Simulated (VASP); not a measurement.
# CmSb (F-43m) in VASP: single point with PBE+U

Aim: the single point of CmSb with PBE+U.

All numbers are computed with VASP 6.6.1; they aren't measurements. Logs are shortened: lines on timing, memory, paths and dates and some standing lists are left out, and cuts for length are marked.

## 1. The cell of the first run

Symmetry: F-43m, No. 216, cubic system. Conventional cell: a = 7.354 Å, b = 7.354 Å, c = 7.354 Å, α = 90.00°, β = 90.00°, γ = 90.00°. Within 4.2 Å of Cm (site symmetry -43m) lie 4 Sb at 3.18 Å. Sb (site symmetry -43m) has 4 Cm at 3.18 Å within 4.2 Å.

## 2. Single point, PBE+U, collinear spin

INCAR

```
SYSTEM = CmSb
ALGO = Normal ; EDIFF = 1E-7
ENCUT = 520 ; GGA = PE
ISIF = 2 ; ISMEAR = 0
ISPIN = 2 ; LASPH = .TRUE.
LCHARG = .TRUE. ; LDAU = .TRUE.
LDAUJ = 0 0 ; LDAUL = 3 -1
LDAUPRINT = 1 ; LDAUTYPE = 2
LDAUU = 4 0 ; LELF = .TRUE.
LMAXMIX = 6 ; LORBIT = 11
LREAL = .FALSE. ; LVHAR = .TRUE.
LWAVE = .FALSE. ; MAGMOM = 7 0
NBANDS = 22 ; NELM = 150
PREC = Accurate ; SIGMA = 0.1
```

KPOINTS

```
k-points
0
G
  4 4 4
  0 0 0
```

POSCAR

```
CmSb
1.0
    0.0000000000      3.6769555791      3.6769555791
    3.6769555791      0.0000000000      3.6769555791
    3.6769555791      3.6769555791      0.0000000000
Cm Sb
1 1
Direct
    0.0000000000      0.0000000000      0.0000000000
    0.2500000000      0.2500000000      0.2500000000
```

Potentials or basis: VASP PAW PBE potentials, release 64 (Cm, Sb).

Started as:

```
$ cat potpaw_PBE.64/Cm/POTCAR potpaw_PBE.64/Sb/POTCAR > POTCAR
$ mpirun -np 1 vasp_std > vasp.out
```

OUTCAR:

```text
SYSTEM = CmSb
   EDIFF = 1E-7
   ENCUT = 520
   GGA = PE
   ISIF = 2
   ISMEAR = 0
   ISPIN = 2
   LASPH = .TRUE.
   LORBIT = 11
   LREAL = .FALSE.
   NELM = 150
   PREC = Accurate

 ion  position               nearest neighbor table
   1  0.000  0.000  0.000-   2 3.18   2 3.18   2 3.18   2 3.18
   2  0.250  0.250  0.250-   1 3.18   1 3.18   1 3.18   1 3.18

  LATTYP: Found a face centered cubic cell.
 ALAT       =     7.3539111582

  Lattice vectors:

 A1 = (   0.0000000000,   3.6769555791,   3.6769555791)
 A2 = (   3.6769555791,   0.0000000000,   3.6769555791)
 A3 = (   3.6769555791,   3.6769555791,   0.0000000000)

Analysis of symmetry for initial positions (statically):
=====================================================================
 Subroutine PRICEL returns:
 Original cell was already a primitive cell.

 Routine SETGRP: Setting up the symmetry group for a
 face centered cubic supercell.

 Subroutine GETGRP returns: Found 24 space group operations
 (whereof 24 operations were pure point group operations)
 out of a pool of 48 trial point group operations.

The static configuration has the point symmetry T_d .

Analysis of symmetry for dynamics (positions and initial velocities):
=====================================================================
 Subroutine PRICEL returns:
 Original cell was already a primitive cell.

 Routine SETGRP: Setting up the symmetry group for a
 face centered cubic supercell.

 Subroutine GETGRP returns: Found 24 space group operations
 (whereof 24 operations were pure point group operations)
 out of a pool of 48 trial point group operations.

The dynamic configuration has the point symmetry T_d .

Analysis of structural, dynamic, and magnetic symmetry:
=====================================================================
 Subroutine PRICEL returns:
 Original cell was already a primitive cell.

 Routine SETGRP: Setting up the symmetry group for a
 face centered cubic supercell.

 Subroutine GETGRP returns: Found 24 space group operations
 (whereof 24 operations were pure point group operations)
 out of a pool of 48 trial point group operations.

The overall configuration has the point symmetry T_d .

 Subroutine INISYM returns: Found 24 space group operations
 (whereof 24 operations are pure point group operations),
 and found     1 'primitive' translations

----------------------------------------------------------------------------------------

                                     Primitive cell

  volume of cell :      99.4249

  direct lattice vectors                    reciprocal lattice vectors
     0.000000000  3.676955579  3.676955579    -0.135982062  0.135982062  0.135982062
     3.676955579  0.000000000  3.676955579     0.135982062 -0.135982062  0.135982062
     3.676955579  3.676955579  0.000000000     0.135982062  0.135982062 -0.135982062

  length of vectors
     5.200000448  5.200000448  5.200000448     0.235527840  0.235527840  0.235527840

[... 113 lines left out ...]
  0.0000  0.9905  0.0000  0.0000 -0.0000 -0.0000 -0.0000
  0.0002  0.0000  0.9918  0.0000 -0.0000  0.0000  0.0000
  0.0000  0.0000  0.0000  0.9921  0.0000  0.0000 -0.0000
 -0.0000 -0.0000 -0.0000  0.0000  0.9918 -0.0000 -0.0002
  0.0000 -0.0000  0.0000  0.0000 -0.0000  0.9917  0.0000
 -0.0000 -0.0000  0.0000 -0.0000 -0.0002  0.0000  0.9919

spin component  2

  0.0061  0.0000 -0.0004  0.0000 -0.0000 -0.0000 -0.0000
  0.0000  0.0066 -0.0000 -0.0000  0.0000  0.0000  0.0000
 -0.0004 -0.0000  0.0063  0.0000 -0.0000  0.0000 -0.0000
  0.0000 -0.0000  0.0000  0.0058 -0.0000 -0.0000 -0.0000
 -0.0000  0.0000 -0.0000 -0.0000  0.0063 -0.0000  0.0004
 -0.0000  0.0000  0.0000 -0.0000 -0.0000  0.0066 -0.0000
 -0.0000  0.0000 -0.0000 -0.0000  0.0004 -0.0000  0.0061

 occupancies and eigenvectors

  o =  0.0058  v =  0.0000  0.0000  0.0000  0.0000  0.0000  0.0000  0.0000  0.0056 -0.0000  0.0043  0.0068  0.6123 -0.0000 -0.7905      0.0000  0.0000  0.0000  0.0000  0.0000  0.0000  0.0000  0.0000  0.0000  0.0000  0.0000  0.0000  0.0000  0.0000
  o =  0.0058  v =  0.0000  0.0000  0.0000  0.0000  0.0000  0.0000  0.0000  0.7905  0.0000  0.6124 -0.0031 -0.0043 -0.0000  0.0056      0.0000  0.0000  0.0000  0.0000  0.0000  0.0000  0.0000  0.0000  0.0000  0.0000  0.0000  0.0000  0.0000  0.0000
  o =  0.0058  v =  0.0000  0.0000  0.0000  0.0000  0.0000  0.0000  0.0000  0.0024  0.0000  0.0019  1.0000 -0.0042  0.0000  0.0054      0.0000  0.0000  0.0000  0.0000  0.0000  0.0000  0.0000  0.0000  0.0000  0.0000  0.0000  0.0000  0.0000  0.0000
  o =  0.0066  v =  0.0000  0.0000  0.0000  0.0000  0.0000  0.0000  0.0000 -0.0000  1.0000  0.0000 -0.0000 -0.0000  0.0000 -0.0000      0.0000  0.0000  0.0000  0.0000  0.0000  0.0000  0.0000  0.0000  0.0000  0.0000  0.0000  0.0000  0.0000  0.0000
  o =  0.0066  v =  0.0000  0.0000  0.0000  0.0000  0.0000  0.0000  0.0000  0.0020 -0.0000 -0.0025  0.0000 -0.7905 -0.0120 -0.6123      0.0000  0.0000  0.0000  0.0000  0.0000  0.0000  0.0000  0.0000  0.0000  0.0000  0.0000  0.0000  0.0000  0.0000
  o =  0.0066  v =  0.0000  0.0000  0.0000  0.0000  0.0000  0.0000  0.0000  0.0046 -0.0000 -0.0060 -0.0000 -0.0094  0.9999 -0.0073      0.0000  0.0000  0.0000  0.0000  0.0000  0.0000  0.0000  0.0000  0.0000  0.0000  0.0000  0.0000  0.0000  0.0000
  o =  0.0066  v =  0.0000  0.0000  0.0000  0.0000  0.0000  0.0000  0.0000 -0.6124 -0.0000  0.7905 -0.0000 -0.0026  0.0075 -0.0020      0.0000  0.0000  0.0000  0.0000  0.0000  0.0000  0.0000  0.0000  0.0000  0.0000  0.0000  0.0000  0.0000  0.0000
  o =  0.9905  v = -0.0000 -1.0000  0.0000  0.0000 -0.0000 -0.0000  0.0000  0.0000  0.0000  0.0000  0.0000  0.0000  0.0000  0.0000      0.0000  0.0000  0.0000  0.0000  0.0000  0.0000  0.0000  0.0000  0.0000  0.0000  0.0000  0.0000  0.0000  0.0000
  o =  0.9917  v = -0.0001 -0.0000  0.0002 -0.0000 -0.4066  0.8576 -0.3149  0.0000  0.0000  0.0000  0.0000  0.0000  0.0000  0.0000      0.0000  0.0000  0.0000  0.0000  0.0000  0.0000  0.0000  0.0000  0.0000  0.0000  0.0000  0.0000  0.0000  0.0000
  o =  0.9917  v = -0.6124  0.0000  0.7906  0.0000  0.0003 -0.0000  0.0003  0.0000  0.0000  0.0000  0.0000  0.0000  0.0000  0.0000      0.0000  0.0000  0.0000  0.0000  0.0000  0.0000  0.0000  0.0000  0.0000  0.0000  0.0000  0.0000  0.0000  0.0000
  o =  0.9917  v =  0.0002  0.0000 -0.0003  0.0000  0.6780  0.5143  0.5252  0.0000  0.0000  0.0000  0.0000  0.0000  0.0000  0.0000      0.0000  0.0000  0.0000  0.0000  0.0000  0.0000  0.0000  0.0000  0.0000  0.0000  0.0000  0.0000  0.0000  0.0000
  o =  0.9921  v =  0.0000 -0.0000  0.0000 -0.9117  0.2515 -0.0000 -0.3247  0.0000  0.0000  0.0000  0.0000  0.0000  0.0000  0.0000      0.0000  0.0000  0.0000  0.0000  0.0000  0.0000  0.0000  0.0000  0.0000  0.0000  0.0000  0.0000  0.0000  0.0000
  o =  0.9921  v =  0.0003 -0.0000  0.0003  0.4108  0.5583  0.0000 -0.7208  0.0000  0.0000  0.0000  0.0000  0.0000  0.0000  0.0000      0.0000  0.0000  0.0000  0.0000  0.0000  0.0000  0.0000  0.0000  0.0000  0.0000  0.0000  0.0000  0.0000  0.0000
  o =  0.9921  v =  0.7906  0.0000  0.6124 -0.0002 -0.0002  0.0000  0.0003  0.0000  0.0000  0.0000  0.0000  0.0000  0.0000  0.0000      0.0000  0.0000  0.0000  0.0000  0.0000  0.0000  0.0000  0.0000  0.0000  0.0000  0.0000  0.0000  0.0000  0.0000

 number of electron      23.0000001 magnetization       6.9998648

 Free energy of the ion-electron system (eV)
  ---------------------------------------------------
  ext. energy  EPLUGINS =         0.00000000
  ---------------------------------------------------
  free energy    TOTEN  =       -22.26881815 eV

  energy without entropy =      -22.26881815  energy(sigma->0) =      -22.26881815

 E-fermi :   3.3539     XC(G=0):  -7.7654

 val. band max:        2.9267596490   @ k =   0.5000   0.5000   0.0000
 cond. band min:       4.1657154604   @ k =  -0.2500   0.5000   0.2500
 fundamental gap:      1.2389558114
 Fermi energy:         3.3539421377

 spin component 1

 k-point     1 :       0.0000    0.0000    0.0000
  band No.  band energies     occupation
      1     -49.4547      1.00000
      2     -19.1305      1.00000
      3     -19.1305      1.00000
      4     -19.1305      1.00000
      5      -5.0117      1.00000
      6      -2.1195      1.00000
[... 189 lines left out ...]
     21       9.0424      0.00000
     22       9.9079      0.00000
 Fermi energy:         3.3539421377

 spin component 2

 k-point     1 :       0.0000    0.0000    0.0000
  band No.  band energies     occupation
      1     -45.6205      1.00000
      2     -16.3369      1.00000
      3     -16.3369      1.00000
      4     -16.3369      1.00000
      5      -4.9760      1.00000
      6       2.4089      1.00000
[... 189 lines left out ...]
     21       9.7593      0.00000
     22      10.5017      0.00000

------------------------ aborting loop because EDIFF is reached ----------------------------------------

  FORCE on cell =-STRESS in cart. coord.  units (eV):
  Direction    XX          YY          ZZ          XY          YZ          ZX
  --------------------------------------------------------------------------------------
  -------------------------------------------------------------------------------------
  Total       -1.7519172     -1.7519172     -1.7519172     -0.0000000     -0.0000000      0.0000000
  in kB      -28.2311785    -28.2311785    -28.2311785     -0.0000000     -0.0000000      0.0000000
  external PRESSURE =     -28.2311785 kB  Pullay stress =       0.0000000 kB

 VOLUME and BASIS-vectors are now :
 -----------------------------------------------------------------------------
  energy-cutoff  :      520.00
  volume of cell :       99.42
      direct lattice vectors                 reciprocal lattice vectors
     0.000000000  3.676955579  3.676955579    -0.135982062  0.135982062  0.135982062
     3.676955579  0.000000000  3.676955579     0.135982062 -0.135982062  0.135982062
     3.676955579  3.676955579  0.000000000     0.135982062  0.135982062 -0.135982062

 POSITION                                       TOTAL-FORCE (eV/Angst)
 -----------------------------------------------------------------------------------
      0.00000      0.00000      0.00000        -0.000000     -0.000000     -0.000000
      1.83848      1.83848      1.83848         0.000000      0.000000      0.000000
 -----------------------------------------------------------------------------------
    total drift:                                0.000000      0.000000      0.000000

  FREE ENERGIE OF THE ION-ELECTRON SYSTEM (eV)
  ---------------------------------------------------
  free  energy   TOTEN  =       -22.2688181541 eV

  energy  without entropy=      -22.2688181540  energy(sigma->0) =      -22.26881815

 total charge

# of ion       s       p       d       f       tot
--------------------------------------------------
    1        2.194   6.203   0.581   6.971  15.949
    2        1.115   1.395   0.005   0.000   2.514
--------------------------------------------------
tot          3.309   7.598   0.585   6.971  18.463

 magnetization (x)

# of ion       s       p       d       f       tot
--------------------------------------------------
    1        0.037  -0.127   0.127   6.885   6.922
    2       -0.008  -0.075   0.001   0.000  -0.082
--------------------------------------------------
tot          0.029  -0.202   0.128   6.885   6.840
```

Run time: 93 s. Hardware: 1 thread of Intel Xeon Platinum 8488C (Sapphire Rapids), shared host; peak memory 0.32 GiB.

Results:

- Free energy: -22.2688 eV
- Pressure: -2.8 GPa
- Band gap on the k mesh: 1.24 eV (least direct gap 1.26 eV)
- Net moment: 7.00 μB per cell
- Site moments: Cm +6.92; Sb -0.08 μB
- Valence electrons inside the program's atomic spheres: Cm 15.95; Sb 2.51

Eigenvalues of the final occupation matrices:
```
    site  spin  trace                         eigenvalues
site 1 f     1   6.94  0.99 0.99 0.99 0.99 0.99 0.99 0.99
site 1 f     2   0.04  0.01 0.01 0.01 0.01 0.01 0.01 0.01
```

Caveat: the magnetic or orbital state may not be the lowest; spin-orbit coupling is left out, which moves the levels of the heavy elements; the U is typed as a test and isn't derived for this compound. A k mesh can miss the band edges.
